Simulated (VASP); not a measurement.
VN2: single point with PBE

The system is VN2.

```xyz
6
Lattice="-2.1728 2.1728 2.5131 2.1728 -2.1728 2.5131 2.1728 2.1728 -2.5131" Properties=species:S:1:pos:R:3 pbc="T T T"
V     0.0000    0.0000    1.2566
V     0.0000    0.0000    3.7697
N     2.6628    0.4900    0.0000
N     1.6828    0.4900    2.5131
N    -0.4900    1.6828    2.5131
N     0.4900    1.6828    0.0000
```

```json
{
 "Program": "VASP 6.6.1",
 "Task": "single point",
 "Functional": "PBE",
 "Potentials or basis": "VASP PAW PBE potentials, release 64 (V_sv, N)",
 "Cutoff": "520 eV",
 "k mesh": "12 × 12 × 12",
 "Occupations": "gaussian, width 0.1 eV",
 "Spin": "no spin polarisation",
 "Dipole correction": "no",
 "Further INCAR settings": "ALGO = Normal; EDIFF = 1e-06; NBANDS = 32"
}
```

```yaml
Pressure: -7.9 GPa
Largest_force: 0.048 eV/Å
Band_gap_on_the_k_mesh: zero (bands 23 and 24 overlap by 0.34 eV)
```

Forces in eV/Å, atoms in the order of the input:
```
V    0.000  0.000  0.000
V    0.000  0.000  0.000
N    0.034  0.034  0.000
N   -0.034  0.034  0.000
N   -0.034 -0.034  0.000
N    0.034 -0.034  0.000
```

Stress tensor (GPa, compression positive):
```
-7.90  0.00  0.00
 0.00 -7.90  0.00
 0.00  0.00 -8.04
```

Levels at points of the mesh, in eV from the Fermi level:
| k point | band 20 | band 21 | band 22 | band 23 | band 24 | band 25 | band 26 | band 27 |
| --- | --- | --- | --- | --- | --- | --- | --- | --- |
| (0.00, 0.00, 0.00) | -2.80 | -2.51 | -2.42 | -2.42 | 0.73 | 0.93 | 0.93 | 1.18 |
| (0.50, 0.00, 0.00) | -3.21 | -2.95 | -2.95 | 0.15 | 0.15 | 0.70 | 0.70 | 0.97 |
| (0.50, 0.50, 0.00) | -4.53 | -2.62 | -2.50 | -1.22 | 0.00 | 0.80 | 1.06 | 1.72 |
| (0.50, 0.50, 0.50) | -1.94 | -1.94 | -0.21 | -0.18 | -0.15 | -0.06 | 0.03 | 1.75 |

Run time: 2.5 min on 1 thread of Intel(R) Xeon(R) Platinum 8488C (Sapphire Rapids), on a shared host, peak memory 0.31 GiB.

Caveat: the cell stands under tension; the run has no spin polarisation. With open d or f shells a metallic result of PBE can be an artefact of self-interaction; +U or a hybrid may open a gap.
